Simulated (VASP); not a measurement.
# NbZn4 (Pm-3m) in VASP: single point with PBE

Aim: the single point of NbZn4 with PBE.

All numbers are computed with VASP 6.6.1; they aren't measurements. Logs are shortened: lines on timing, memory, paths and dates and some standing lists are left out, and cuts for length are marked.

## Step 1: The cell of the first run

Symmetry: Pm-3m, No. 221, cubic system. The conventional cell has a = 4.461 Å, b = 4.461 Å, c = 4.461 Å, α = 90.00°, β = 90.00°, γ = 90.00°. Within 4.2 Å of Nb (site symmetry m-3m) lie 20 Zn at 3.15 to 3.86 Å. Zn (site symmetry m-3m) has 6 Zn at 2.23 Å within 2.9 Å. Within 2.9 Å of Zn (site symmetry 4/mmm) lie 2 Zn at 2.23 Å.

## Step 2: Single point, PBE

File INCAR:

```
  PREC = Accurate
  ENCUT = 500
  EDIFF = 1E-6
  ISMEAR = -1
  SIGMA = 0.05
  LREAL = False
  LASPH = True
  NELM = 120
  ALGO = Normal
  ISIF = 2
  LWAVE = False
  LCHARG = False
  GGA = PE
  NBANDS = 38
  GGA_COMPAT = False
```

File KPOINTS:

```
regular mesh
0
Gamma
  5 5 5
```

File POSCAR:

```
NbZn4
1.0
    4.4613500000      0.0000000000      0.0000000000
    0.0000000000      4.4613500000      0.0000000000
    0.0000000000      0.0000000000      4.4613500000
Nb Zn
1 4
Direct
    0.0000000000      0.0000000000      0.0000000000
    0.5000000000      0.5000000000      0.5000000000
    0.0000000000      0.5000000000      0.5000000000
    0.5000000000      0.0000000000      0.5000000000
    0.5000000000      0.5000000000      0.0000000000
```

Potentials or basis: VASP PAW PBE potentials, release 64 (Nb_sv, Zn).

Command:

```console
$ cat potpaw_PBE.64/Nb_sv/POTCAR potpaw_PBE.64/Zn/POTCAR > POTCAR
$ mpirun -np 1 vasp_std > vasp.out
```

OUTCAR:

```text
PREC = Accurate
   ENCUT = 500
   EDIFF = 1E-6
   ISMEAR = -1
   LREAL = False
   LASPH = True
   NELM = 120
   ISIF = 2
   GGA = PE

 ion  position               nearest neighbor table
   1  0.000  0.000  0.000-
   2  0.500  0.500  0.500-   3 2.23   4 2.23   5 2.23   5 2.23   4 2.23   3 2.23
   3  0.000  0.500  0.500-   2 2.23   2 2.23
   4  0.500  0.000  0.500-   2 2.23   2 2.23
   5  0.500  0.500  0.000-   2 2.23   2 2.23

  LATTYP: Found a simple cubic cell.
 ALAT       =     4.4613500000

  Lattice vectors:

 A1 = (   4.4613500000,   0.0000000000,   0.0000000000)
 A2 = (   0.0000000000,   4.4613500000,   0.0000000000)
 A3 = (   0.0000000000,   0.0000000000,   4.4613500000)

Analysis of symmetry for initial positions (statically):
=====================================================================
 Subroutine PRICEL returns:
 Original cell was already a primitive cell.

 Routine SETGRP: Setting up the symmetry group for a
 simple cubic supercell.

 Subroutine GETGRP returns: Found 48 space group operations
 (whereof 48 operations were pure point group operations)
 out of a pool of 48 trial point group operations.

The static configuration has the point symmetry O_h .

Analysis of symmetry for dynamics (positions and initial velocities):
=====================================================================
 Subroutine PRICEL returns:
 Original cell was already a primitive cell.

 Routine SETGRP: Setting up the symmetry group for a
 simple cubic supercell.

 Subroutine GETGRP returns: Found 48 space group operations
 (whereof 48 operations were pure point group operations)
 out of a pool of 48 trial point group operations.

The dynamic configuration has the point symmetry O_h .

 Subroutine INISYM returns: Found 48 space group operations
 (whereof 48 operations are pure point group operations),
 and found     1 'primitive' translations

----------------------------------------------------------------------------------------

                                     Primitive cell

  volume of cell :      88.7971

  direct lattice vectors                    reciprocal lattice vectors
     4.461350000  0.000000000  0.000000000     0.224147399  0.000000000  0.000000000
     0.000000000  4.461350000  0.000000000     0.000000000  0.224147399  0.000000000
     0.000000000  0.000000000  4.461350000     0.000000000  0.000000000  0.224147399

  length of vectors
     4.461350000  4.461350000  4.461350000     0.224147399  0.224147399  0.224147399

  position of ions in fractional coordinates (direct lattice)
     0.000000000  0.000000000  0.000000000
     0.500000000  0.500000000  0.500000000
     0.000000000  0.500000000  0.500000000
     0.500000000  0.000000000  0.500000000
     0.500000000  0.500000000  0.000000000

  ion indices of the primitive-cell ions
   primitive index   ion index
                 1           1
                 2           2
                 3           3
                 4           4
                 5           5

----------------------------------------------------------------------------------------

 KPOINTS: regular mesh

Automatic generation of k-mesh.
 Grid dimensions read from file:
 generate k-points for:    5    5    5

 Generating k-lattice:

  Cartesian coordinates                     Fractional coordinates (reciprocal lattice)
     0.044829480  0.000000000  0.000000000     0.200000000  0.000000000  0.000000000
     0.000000000  0.044829480  0.000000000     0.000000000  0.200000000  0.000000000
     0.000000000  0.000000000  0.044829480     0.000000000  0.000000000  0.200000000

  Length of vectors
     0.044829480  0.044829480  0.044829480

  Shift w.r.t. Gamma in fractional coordinates (k-lattice)
     0.000000000  0.000000000  0.000000000

 Subroutine IBZKPT returns following result:
 ===========================================

 Found     10 irreducible k-points:

 Following reciprocal coordinates:
            Coordinates               Weight
  0.000000  0.000000  0.000000      1.000000
  0.200000  0.000000  0.000000      6.000000
  0.400000  0.000000  0.000000      6.000000
  0.200000  0.200000  0.000000     12.000000
  0.400000  0.200000  0.000000     24.000000
  0.400000  0.400000  0.000000     12.000000
  0.200000  0.200000  0.200000      8.000000
  0.400000  0.200000  0.200000     24.000000
  0.400000  0.400000  0.200000     24.000000
  0.400000  0.400000  0.400000      8.000000
   k-points           NKPTS =     10   k-points in BZ     NKDIM =     10   number of bands    NBANDS=     38
   number of dos      NEDOS =    301   number of ions     NIONS =      5
   total plane-waves  NPLWV =  46656
   dimension x,y,z NGX =    36 NGY =   36 NGZ =   36
   dimension x,y,z NGXF=    72 NGYF=   72 NGZF=   72
   ions per type =               1   4
   NGX,Y,Z   is equivalent  to a cutoff of  13.41, 13.41, 13.41 a.u.
   NGXF,Y,Z  is equivalent  to a cutoff of  26.83, 26.83, 26.83 a.u.
 SYSTEM =  unknown system
   PREC   = accura    normal or accurate (medium, high low for compatibility)
   ISTART =      0    job   : 0-new  1-cont  2-samecut
   ICHARG =      2    charge: 1-file 2-atom 10-const
   ISPIN  =      1    spin polarized calculation?
   LNONCOLLINEAR =      F non collinear calculations
   LSORBIT =      F    spin-orbit coupling
   LASPH  =      T    aspherical Exc in radial PAW
   ENCUT  =  500.0 eV  36.75 Ry    6.06 a.u.   8.13  8.13  8.13*2*pi/ulx,y,z
   NELM   =    120;   NELMIN=  2; NELMDL= -5     # of ELM steps
   EDIFF  = 0.1E-05   stopping-criterion for ELM
   LREAL  =      F    real-space projection
   EDIFFG = 0.1E-04   stopping-criterion for IOM
   NSW    =      0    number of steps for IOM
   IBRION =     -1    ionic relax: 0-MD 1-quasi-New 2-CG
   NFREE  =      0    steps in history (QN), initial steepest desc. (CG)
   ISIF   =      2    stress and relaxation
   ISYM   =      2    0-nonsym 1-usesym 2-fastsym
   POTIM  = 0.5000    time-step for ionic-motion
   TEBEG  =    0.0;   TEEND  =   0.0 temperature during run
   PSTRESS=    0.0 pullay stress
   NELECT =      61.0000    total number of electrons
   NUPDOWN=      -1.0000    fix difference up-down
   EMIN   =  10.00;   EMAX   =-10.00  energy-range for DOS
   EFERMI =   0.00;   METHOD = LEGACY
   ISMEAR =    -1;   SIGMA  =   0.05  broadening in eV -4-tet -1-fermi 0-gaus
   EFERMI_NEDOS =   21; number of points for ismear=-14 and -15
   IALGO  =     38    algorithm
   IMIX   =      4    mixing-type and parameters
     AMIX     =   0.40;   BMIX     =  1.00
     AMIX_MAG =   1.60;   BMIX_MAG =  1.00
  volume/ion in A,a.u.               =      17.76       119.85
  Fermi-wavevector in a.u.,A,eV,Ry     =   1.444503  2.729715 28.389770  2.086589
  Thomas-Fermi vector in A             =   2.562791
   LORBIT       =      0    0 simple, 1 ext, 2 COOP (PROOUT), +10 PAW based schemes
   GGA     = PE    functional components
   LHFCALC =     F    Hartree Fock is set to
   AEXX    =    0.0000 exact exchange contribution
   IVDW    =     0    specifies the selected vdW correction
   LEPSILON=     F    determine dielectric tensor
   LRPA    =     F    only Hartree local field effects (RPA)
 non-spin polarized calculation
  energy-cutoff  :      500.00
  volume of cell :       88.80
 maximum number of plane-waves:      2301
 NGX is ok and might be reduce to    36

 number of electron      61.0000035 magnetization

 Free energy of the ion-electron system (eV)
  ---------------------------------------------------
  ext. energy  EPLUGINS =         0.00000000
  ---------------------------------------------------
  free energy    TOTEN  =       -11.02887971 eV

  energy without entropy =      -11.00455269  energy(sigma->0) =      -11.01671620

 E-fermi :   4.2508     XC(G=0): -11.1032

 val. band max:        4.1910135876   @ k =   0.2000   0.2000   0.0000
 cond. band min:       4.3065329095   @ k =   0.2000   0.2000   0.0000
 fundamental gap:      0.1155193219
 Fermi energy:         4.2508100810

 k-point     1 :       0.0000    0.0000    0.0000
  band No.  band energies     occupation
      1     -51.4240      2.00000
      2     -27.4366      2.00000
      3     -27.4366      2.00000
      4     -27.4366      2.00000
      5      -5.9122      2.00000
      6      -5.4043      2.00000
[... 30 lines left out ...]
     37       9.7046      0.00000
     38       9.7046      0.00000

 k-point     2 :       0.2000    0.0000    0.0000
  band No.  band energies     occupation
      1     -51.4240      2.00000
      2     -27.4394      2.00000
      3     -27.4364      2.00000
      4     -27.4364      2.00000
      5      -5.7136      2.00000
      6      -5.4005      2.00000
[... 30 lines left out ...]
     37       8.9369      0.00000
     38       8.9375      0.00000

 k-point     3 :       0.4000    0.0000    0.0000
  band No.  band energies     occupation
      1     -51.4239      2.00000
      2     -27.4440      2.00000
      3     -27.4362      2.00000
      4     -27.4362      2.00000
      5      -5.5171      2.00000
      6      -5.3944      2.00000
[... 30 lines left out ...]
     37       7.1899      0.00000
     38       7.3764      0.00000

 k-point     4 :       0.2000    0.2000    0.0000
  band No.  band energies     occupation
      1     -51.4239      2.00000
      2     -27.4393      2.00000
      3     -27.4391      2.00000
      4     -27.4363      2.00000
      5      -5.5363      2.00000
      6      -5.2588      2.00000
[... 30 lines left out ...]
     37       7.8583      0.00000
     38       8.9616      0.00000
[... 129 lines left out ...]
      4     -27.4385      2.00000
      5      -5.2082      2.00000
      6      -5.1752      2.00000
[... 30 lines left out ...]
     37       8.0521      0.00000
     38       9.3110      0.00000

 k-point     9 :       0.4000    0.4000    0.2000
  band No.  band energies     occupation
      1     -51.4236      2.00000
      2     -27.4429      2.00000
      3     -27.4428      2.00000
      4     -27.4383      2.00000
      5      -5.1825      2.00000
      6      -4.7371      2.00000
[... 30 lines left out ...]
     37       8.7330      0.00000
     38       9.4884      0.00000

 k-point    10 :       0.4000    0.4000    0.4000
  band No.  band energies     occupation
      1     -51.4235      2.00000
      2     -27.4425      2.00000
      3     -27.4423      2.00000
      4     -27.4423      2.00000
      5      -4.7321      2.00000
      6      -4.7321      2.00000
[... 30 lines left out ...]
     37       7.1707      0.00000
     38      12.2775      0.00000

------------------------ aborting loop because EDIFF is reached ----------------------------------------

  FORCE on cell =-STRESS in cart. coord.  units (eV):
  Direction    XX          YY          ZZ          XY          YZ          ZX
  --------------------------------------------------------------------------------------
  -------------------------------------------------------------------------------------
  Total        0.0788321      0.0788321      0.0788321     -0.0000000     -0.0000000      0.0000000
  in kB        1.4223768      1.4223768      1.4223768     -0.0000000     -0.0000000      0.0000000
  external PRESSURE =       1.4223768 kB  Pullay stress =       0.0000000 kB

 VOLUME and BASIS-vectors are now :
 -----------------------------------------------------------------------------
  energy-cutoff  :      500.00
  volume of cell :       88.80
      direct lattice vectors                 reciprocal lattice vectors
     4.461350000  0.000000000  0.000000000     0.224147399  0.000000000  0.000000000
     0.000000000  4.461350000  0.000000000     0.000000000  0.224147399  0.000000000
     0.000000000  0.000000000  4.461350000     0.000000000  0.000000000  0.224147399

 POSITION                                       TOTAL-FORCE (eV/Angst)
 -----------------------------------------------------------------------------------
      0.00000      0.00000      0.00000         0.000000      0.000000      0.000000
      2.23068      2.23068      2.23068         0.000000      0.000000      0.000000
      0.00000      2.23068      2.23068         0.000000      0.000000      0.000000
      2.23068      0.00000      2.23068         0.000000      0.000000      0.000000
      2.23068      2.23068      0.00000         0.000000      0.000000      0.000000
 -----------------------------------------------------------------------------------
    total drift:                                0.000000      0.000000      0.000000

  FREE ENERGIE OF THE ION-ELECTRON SYSTEM (eV)
  ---------------------------------------------------
  free  energy   TOTEN  =       -11.0288797100 eV

  energy  without entropy=      -11.0045526852  energy(sigma->0) =      -11.01671620
```

Wall time 29 s (1 thread of Intel Xeon 8481C, shared host); peak memory 0.21 GiB.

What came out:

```
Free energy            : -11.0289 eV
Pressure               : 0.1 GPa
Band gap on the k mesh : zero (an odd number of electrons rules out a gap without spin polarisation)
```

Levels at points of the mesh, in eV from the Fermi level:
```csv
k point,band 28,band 29,band 30,band 31,band 32,band 33
"(0.00, 0.00, 0.00)",-1.98,-1.92,-1.92,0.29,0.29,0.29
```

The gap in the log of VASP goes by the Fermi energy; the results here count the filled bands.